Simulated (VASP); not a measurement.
# Zr3AlN3 in VASP: a series of runs, part 2 of 2

VASP 6.6.1.

**5. Single point, PBE, collinear spin**

This run uses another cell than the first one, of 12.76 Å³/atom.

File INCAR:

```
PREC     = Accurate       # precision mode
ENCUT    = 600            # plane-wave cutoff, eV
EDIFF    = 1E-6           # SCF threshold, eV
ISMEAR   = 0              # smearing method
SIGMA    = 0.1            # smearing width, eV
LREAL    = F              # projectors in reciprocal space
LASPH    = T              # aspherical terms in the spheres
NELM     = 200            # most SCF steps
ALGO     = Normal         # electronic algorithm
ISIF     = 2              # what is computed and relaxed
LWAVE    = F              # write WAVECAR
LCHARG   = F              # write CHGCAR
ISPIN    = 2              # spin polarisation
MAGMOM   = 1 1 1 0 0 0 0  # initial moments
LORBIT   = 11             # projections on sites
LMAXMIX  = 4              # l up to which the mixer works
GGA      = PE             # functional
NBANDS   = 40             # bands
GGA_COMPAT= F
```

File KPOINTS:

```
Automatic mesh
0
Gamma
  6 6 2
```

File POSCAR:

```
Zr3AlN3
1.0
    3.2650313687      0.0000000000      0.0000000000
    0.0000000000      3.2650313687      0.0000000000
    0.0000000000      0.0000000000      8.3760330827
Zr Al N
3 1 3
Direct
    0.5000000000      0.5000000000      0.2760926678
    0.5000000000      0.5000000000      0.7239073322
    0.0000000000      0.0000000000      0.0000000000
    0.0000000000      0.0000000000      0.5000000000
    0.0000000000      0.0000000000      0.2647519532
    0.0000000000      0.0000000000      0.7352480468
    0.5000000000      0.5000000000      0.0000000000
```

Potentials or basis: VASP PAW PBE potentials, release 64 (Zr_sv, Al, N).

Started as:

```
$ cat potpaw_PBE.64/Zr_sv/POTCAR potpaw_PBE.64/Al/POTCAR potpaw_PBE.64/N/POTCAR > POTCAR
$ mpirun -np 1 vasp_std > vasp.out
```

OUTCAR:

```text
PREC = Accurate
   ENCUT = 600
   EDIFF = 1E-6
   ISMEAR = 0
   LREAL = F
   LASPH = T
   NELM = 200
   ISIF = 2
   ISPIN = 2
   LORBIT = 11
   GGA = PE

 ion  position               nearest neighbor table
   1  0.500  0.500  0.276-   5 2.31   5 2.31   5 2.31   5 2.31   7 2.31   4 2.97   4 2.97   4 2.97
                             4 2.97   3 3.27   3 3.27   3 3.27   3 3.27   2 3.75
   2  0.500  0.500  0.724-   6 2.31   6 2.31   6 2.31   6 2.31   7 2.31   4 2.97   4 2.97   4 2.97
                             4 2.97   3 3.27   3 3.27   3 3.27   3 3.27   1 3.75
   3  0.000  0.000  0.000-   5 2.22   6 2.22   7 2.31   7 2.31   7 2.31   7 2.31   2 3.27   2 3.27
                             1 3.27   2 3.27   1 3.27   1 3.27   2 3.27   1 3.27
   4  0.000  0.000  0.500-   5 1.97   6 1.97   1 2.97   2 2.97   1 2.97   2 2.97   1 2.97   2 2.97
                             1 2.97   2 2.97
   5  0.000  0.000  0.265-   4 1.97   3 2.22   1 2.31   1 2.31   1 2.31   1 2.31
   6  0.000  0.000  0.735-   4 1.97   3 2.22   2 2.31   2 2.31   2 2.31   2 2.31
   7  0.500  0.500  0.000-   3 2.31   3 2.31   3 2.31   3 2.31   1 2.31   2 2.31

  LATTYP: Found a simple tetragonal cell.
 ALAT       =     3.2650313687
 C/A-ratio  =     2.5653759909

  Lattice vectors:

 A1 = (   3.2650313687,   0.0000000000,   0.0000000000)
 A2 = (   0.0000000000,   3.2650313687,   0.0000000000)
 A3 = (   0.0000000000,   0.0000000000,   8.3760330827)

Analysis of symmetry for initial positions (statically):
=====================================================================
 Subroutine PRICEL returns:
 Original cell was already a primitive cell.

 Routine SETGRP: Setting up the symmetry group for a
 simple tetragonal supercell.

 Subroutine GETGRP returns: Found 16 space group operations
 (whereof 16 operations were pure point group operations)
 out of a pool of 16 trial point group operations.

The static configuration has the point symmetry D_4h.

Analysis of symmetry for dynamics (positions and initial velocities):
=====================================================================
 Subroutine PRICEL returns:
[... 1025 lines left out ...]
 Fermi energy:        11.2153962077

 spin component 2

 k-point     1 :       0.0000    0.0000    0.0000
  band No.  band energies     occupation
      1     -38.4623      1.00000
      2     -38.4318      1.00000
      3     -38.3006      1.00000
      4     -16.8715      1.00000
      5     -16.6338      1.00000
      6     -16.4035      1.00000
[... 829 lines left out ...]
     38      15.7316      0.00000
     39      15.8603      0.00000
 [bands above 39 left out]

------------------------ aborting loop because EDIFF is reached ----------------------------------------

  FORCE on cell =-STRESS in cart. coord.  units (eV):
  Direction    XX          YY          ZZ          XY          YZ          ZX
  --------------------------------------------------------------------------------------
  -------------------------------------------------------------------------------------
  Total       -0.2443305     -0.2443305      0.2449277      0.0000000      0.0000000      0.0000000
  in kB       -4.3840459     -4.3840459      4.3947624      0.0000000      0.0000000      0.0000000
  external PRESSURE =      -1.4577765 kB  Pullay stress =       0.0000000 kB

 VOLUME and BASIS-vectors are now :
 -----------------------------------------------------------------------------
  energy-cutoff  :      600.00
  volume of cell :       89.29
      direct lattice vectors                 reciprocal lattice vectors
     3.265031369  0.000000000  0.000000000     0.306275771  0.000000000  0.000000000
     0.000000000  3.265031369  0.000000000     0.000000000  0.306275771  0.000000000
     0.000000000  0.000000000  8.376033083     0.000000000  0.000000000  0.119388258

 POSITION                                       TOTAL-FORCE (eV/Angst)
 -----------------------------------------------------------------------------------
      1.63252      1.63252      2.31256        -0.000000      0.000000      0.102447
      1.63252      1.63252      6.06347         0.000000      0.000000     -0.102447
      0.00000      0.00000      0.00000         0.000000     -0.000000      0.000000
      0.00000      0.00000      4.18802         0.000000     -0.000000      0.000000
      0.00000      0.00000      2.21757         0.000000     -0.000000     -0.038955
      0.00000      0.00000      6.15846         0.000000     -0.000000      0.038955
      1.63252      1.63252      0.00000         0.000000     -0.000000      0.000000
 -----------------------------------------------------------------------------------
    total drift:                                0.000000      0.000000      0.000000

  FREE ENERGIE OF THE ION-ELECTRON SYSTEM (eV)
  ---------------------------------------------------
  free  energy   TOTEN  =       -64.1707016599 eV

  energy  without entropy=      -64.1532135559  energy(sigma->0) =      -64.16195761

 total charge

# of ion       s       p       d       tot
------------------------------------------
    1        2.155   6.014   1.648   9.817
    2        2.155   6.014   1.648   9.817
    3        2.165   6.034   1.667   9.866
    4        0.361   0.403   0.000   0.764
    5        1.239   2.497   0.000   3.736
    6        1.239   2.497   0.000   3.736
    7        1.239   2.448   0.000   3.686
--------------------------------------------------
tot         10.553  25.906   4.963  41.422

 magnetization (x)

# of ion       s       p       d       tot
------------------------------------------
    1        0.000   0.000   0.000   0.000
    2        0.000   0.000   0.000   0.000
    3       -0.000   0.000   0.000   0.000
    4       -0.000   0.000   0.000  -0.000
    5       -0.000  -0.000   0.000  -0.000
    6       -0.000  -0.000   0.000  -0.000
    7       -0.000  -0.000   0.000  -0.000
--------------------------------------------------
tot          0.000  -0.000   0.000   0.000
```

stdout:

```text
POSCAR found type information on POSCAR ZrAlN
 POSCAR found :  3 types and       7 ions
 scaLAPACK will be used
 LDA part: xc-table for (Slater+PW92), standard interpolation
 POSCAR, INCAR and KPOINTS ok, starting setup
 FFT: planning ... GRIDC
 FFT: planning ... GRID_SOFT
 FFT: planning ... GRID
 WAVECAR not read
 entering main loop
```

It took 3.7 min on 1 thread of Oxide Virtual Turin-like, shared host; peak memory 0.3 GiB.

What came out:

```
Free energy                                           : -64.1707 eV
Pressure                                              : -0.1 GPa
Largest force                                         : 0.102 eV/Å
Band gap on the k mesh                                : zero (filled and empty bands overlap)
Net moment                                            : 0.00 μB per cell
Valence electrons inside the program's atomic spheres : Zr 9.82, 9.87 (each value once); Al 0.76; N 3.74, 3.69 (each value once)
```

Forces in eV/Å, atoms in the order of the input:
```
Zr   0.000  0.000  0.102
Zr   0.000  0.000 -0.102
Zr   0.000  0.000  0.000
Al   0.000  0.000  0.000
N    0.000  0.000 -0.039
N    0.000  0.000  0.039
N    0.000  0.000  0.000
```

Caveat: the k points lie up to 0.38 Å⁻¹ apart, too coarse for converged energies and pressures of a metal.

**6. The runs side by side**

```csv
spin,cell,k mesh,smearing,gap on the mesh (eV),pressure (GPa),largest force (eV/Å)
off,"a = 3.593, b = 3.593, c = 8.994 Å, 7 atoms, atomic positions A",3 × 3 × 2,gaussian 0.15 eV,none,-0.4,0.10
off,"a = 4.497, b = 4.497, c = 4.583 Å, 7 atoms, atomic positions B",3 × 3 × 3,gaussian 0.15 eV,none,-0.1,-
off,"a = 3.261, b = 3.256, c = 8.389 Å, 7 atoms, atomic positions C",4 × 4 × 2,gaussian 0.15 eV,none,0.6,0.03
collinear,"a = 3.265, b = 3.265, c = 8.376 Å, 7 atoms, atomic positions D",6 × 6 × 2,gaussian 0.1 eV,none,-0.1,0.10
```

Alike in all rows: task single point; level PBE; potentials or basis VASP PAW PBE potentials, release 64 (Zr_sv, Al, N); cutoff (eV) 600.

Caveats: all runs use coarse meshes.

Absolute energies hang on the potentials; compare differences alone.
